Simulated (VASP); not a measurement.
# F (P6_3/mmc) in VASP: single point with PBE

Aim: the single point of F with PBE.

All numbers are computed with VASP 6.6.1; they aren't measurements. Logs are shortened: lines on timing, memory, paths and dates and some standing lists are left out, and cuts for length are marked.

### Step 1. The cell of the first run

It takes space group P6_3/mmc (No. 194, hexagonal). Conventional cell: a = 2.740 Å, b = 2.740 Å, c = 2.902 Å, α = 90.00°, β = 90.00°, γ = 120.00°. Within 3.0 Å of F (site symmetry -6m2) lie 14 F at 2.15 to 2.90 Å.

### Step 2. Single point, PBE

INCAR

```
SYSTEM = F
ALGO = Normal
EDIFF = 1E-6
ENCUT = 600
GGA = PE
GGA_COMPAT = .FALSE.
ISIF = 2
ISMEAR = -1
LASPH = .TRUE.
LCHARG = .TRUE.
LELF = .TRUE.
LREAL = .FALSE.
LVHAR = .TRUE.
LWAVE = .FALSE.
NBANDS = 14
NELM = 120
PREC = Accurate
SIGMA = 0.08
```

KPOINTS

```
k-points
0
G
  17 17 9
  0 0 0
```

POSCAR

```
F
1.0
    2.7397169282      0.0000000000      0.0000000000
   -1.3698584641      2.3726644590      0.0000000000
    0.0000000000      0.0000000000      2.9021917349
F
2
Direct
    0.3333333333      0.6666666667      0.2500000000
    0.6666666667      0.3333333333      0.7500000000
```

Potentials or basis: VASP PAW PBE potentials, release 64 (F).

Command:

```console
cat potpaw_PBE.64/F/POTCAR > POTCAR
mpirun -np 1 vasp_std > vasp.out
```

OUTCAR:

```text
SYSTEM = F
   EDIFF = 1E-6
   ENCUT = 600
   GGA = PE
   ISIF = 2
   ISMEAR = -1
   LASPH = .TRUE.
   LREAL = .FALSE.
   NELM = 120
   PREC = Accurate

 ion  position               nearest neighbor table
   1  0.333  0.667  0.250-
   2  0.667  0.333  0.750-

  LATTYP: Found a hexagonal cell.
 ALAT       =     2.7397169282
 C/A-ratio  =     1.0593035014

  Lattice vectors:

 A1 = (   2.7397169282,   0.0000000000,   0.0000000000)
 A2 = (  -1.3698584641,   2.3726644590,   0.0000000000)
 A3 = (   0.0000000000,   0.0000000000,   2.9021917349)

Analysis of symmetry for initial positions (statically):
=====================================================================
 Subroutine PRICEL returns:
 Original cell was already a primitive cell.

 Routine SETGRP: Setting up the symmetry group for a
 hexagonal supercell.

 Subroutine GETGRP returns: Found 24 space group operations
 (whereof 12 operations were pure point group operations)
 out of a pool of 24 trial point group operations.

The static configuration has the point symmetry D_3d.
 The point group associated with its full space group is D_6h.

Analysis of symmetry for dynamics (positions and initial velocities):
=====================================================================
 Subroutine PRICEL returns:
 Original cell was already a primitive cell.

 Routine SETGRP: Setting up the symmetry group for a
 hexagonal supercell.

 Subroutine GETGRP returns: Found 24 space group operations
 (whereof 12 operations were pure point group operations)
 out of a pool of 24 trial point group operations.

The dynamic configuration has the point symmetry D_3d.
 The point group associated with its full space group is D_6h.

 Subroutine INISYM returns: Found 24 space group operations
 (whereof 12 operations are pure point group operations),
 and found     1 'primitive' translations

----------------------------------------------------------------------------------------

                                     Primitive cell

  volume of cell :      18.8655

  direct lattice vectors                    reciprocal lattice vectors
     2.739716928  0.000000000  0.000000000     0.365001212  0.210733548  0.000000000
    -1.369858464  2.372664459  0.000000000     0.000000000  0.421467096  0.000000000
     0.000000000  0.000000000  2.902191735     0.000000000  0.000000000  0.344567172

  length of vectors
     2.739716928  2.739716928  2.902191735     0.421467096  0.421467096  0.344567172

  position of ions in fractional coordinates (direct lattice)
     0.333333333  0.666666667  0.250000000
     0.666666667  0.333333333  0.750000000
[... 89 lines left out ...]
   NUPDOWN=      -1.0000    fix difference up-down
   EMIN   =  10.00;   EMAX   =-10.00  energy-range for DOS
   EFERMI =   0.00;   METHOD = LEGACY
   ISMEAR =    -1;   SIGMA  =   0.08  broadening in eV -4-tet -1-fermi 0-gaus
   EFERMI_NEDOS =   21; number of points for ismear=-14 and -15
   IALGO  =     38    algorithm
   IMIX   =      4    mixing-type and parameters
     AMIX     =   0.40;   BMIX     =  1.00
     AMIX_MAG =   1.60;   BMIX_MAG =  1.00
  volume/ion in A,a.u.               =       9.43        63.66
  Fermi-wavevector in a.u.,A,eV,Ry     =   1.482159  2.800874 29.889216  2.196795
  Thomas-Fermi vector in A             =   2.595980
   LORBIT       =      0    0 simple, 1 ext, 2 COOP (PROOUT), +10 PAW based schemes
   GGA     = PE    functional components
   LHFCALC =     F    Hartree Fock is set to
   AEXX    =    0.0000 exact exchange contribution
   IVDW    =     0    specifies the selected vdW correction
   LEPSILON=     F    determine dielectric tensor
   LRPA    =     F    only Hartree local field effects (RPA)
 non-spin polarized calculation
  energy-cutoff  :      600.00
  volume of cell :       18.87
 maximum number of plane-waves:       648
 NGX is ok and might be reduce to    24

 number of electron      13.9999990 magnetization

 Free energy of the ion-electron system (eV)
  ---------------------------------------------------
  ext. energy  EPLUGINS =         0.00000000
  ---------------------------------------------------
  free energy    TOTEN  =        -1.90852347 eV

  energy without entropy =       -1.83331712  energy(sigma->0) =       -1.87092029

 E-fermi :  -2.3291     XC(G=0): -10.5676

 val. band max:       -2.3356279582   @ k =   0.2353   0.0000   0.4444
 cond. band min:      -2.3253128830   @ k =   0.1176   0.1176   0.0000
 fundamental gap:      0.0103150752
 Fermi energy:        -2.3291377259

 k-point     1 :       0.0000    0.0000    0.0000
  band No.  band energies     occupation
      1     -25.2261      2.00000
      2     -21.5020      2.00000
      3      -6.2647      2.00000
      4      -4.3617      2.00000
      5      -4.3617      2.00000
      6      -2.5075      1.80568
      7      -2.5075      1.80568
      8      -1.7286      0.00110
      9      11.0324      0.00000
     10      17.5090      0.00000
     11      25.5765      0.00000
     12      25.5765      0.00000
     13      26.9565      0.00000
     14      29.2935      0.00000
[... 377 lines left out ...]
      1     -24.4020      2.00000
      2     -22.0235      2.00000
      3      -5.6287      2.00000
      4      -5.4114      2.00000
      5      -4.9344      2.00000
      6      -3.3695      2.00000
      7      -2.5689      1.90486
      8      -2.2553      0.56857
      9      13.6984      0.00000
     10      19.3920      0.00000
     11      19.8351      0.00000
     12      24.9677      0.00000
     13      27.0152      0.00000
     14      29.8608      0.00000

 [... further k-points ...]

------------------------ aborting loop because EDIFF is reached ----------------------------------------

  FORCE on cell =-STRESS in cart. coord.  units (eV):
  Direction    XX          YY          ZZ          XY          YZ          ZX
  --------------------------------------------------------------------------------------
  -------------------------------------------------------------------------------------
  Total        0.8863802      0.8863802      0.8762176      0.0000000      0.0000000      0.0000000
  in kB       75.2770368     75.2770368     74.4139605      0.0000000      0.0000000      0.0000000
  external PRESSURE =      74.9893447 kB  Pullay stress =       0.0000000 kB

 VOLUME and BASIS-vectors are now :
 -----------------------------------------------------------------------------
  energy-cutoff  :      600.00
  volume of cell :       18.87
      direct lattice vectors                 reciprocal lattice vectors
     2.739716928  0.000000000  0.000000000     0.365001212  0.210733548  0.000000000
    -1.369858464  2.372664459  0.000000000     0.000000000  0.421467096  0.000000000
     0.000000000  0.000000000  2.902191735     0.000000000  0.000000000  0.344567172

 POSITION                                       TOTAL-FORCE (eV/Angst)
 -----------------------------------------------------------------------------------
     -0.00000      1.58178      0.72555        -0.000000     -0.000000      0.000000
      1.36986      0.79089      2.17664         0.000000      0.000000     -0.000000
 -----------------------------------------------------------------------------------
    total drift:                               -0.000000      0.000000     -0.000000

  FREE ENERGIE OF THE ION-ELECTRON SYSTEM (eV)
  ---------------------------------------------------
  free  energy   TOTEN  =        -1.9085234715 eV

  energy  without entropy=       -1.8333171182  energy(sigma->0) =       -1.87092029
```

It took 33 s on 1 thread of Intel Xeon (Emerald Rapids), shared host; peak memory 0.16 GiB.

Results:

- Free energy: -1.9085 eV
- Pressure: 7.5 GPa
- Band gap on the k mesh: zero (bands 7 and 8 overlap by 1.46 eV)

Stress tensor (GPa, compression positive):
```
7.53 0.00 0.00
0.00 7.53 0.00
0.00 0.00 7.44
```

Caveat: the cell stands under pressure; the nearest neighbours stand farther apart than a usual bond.
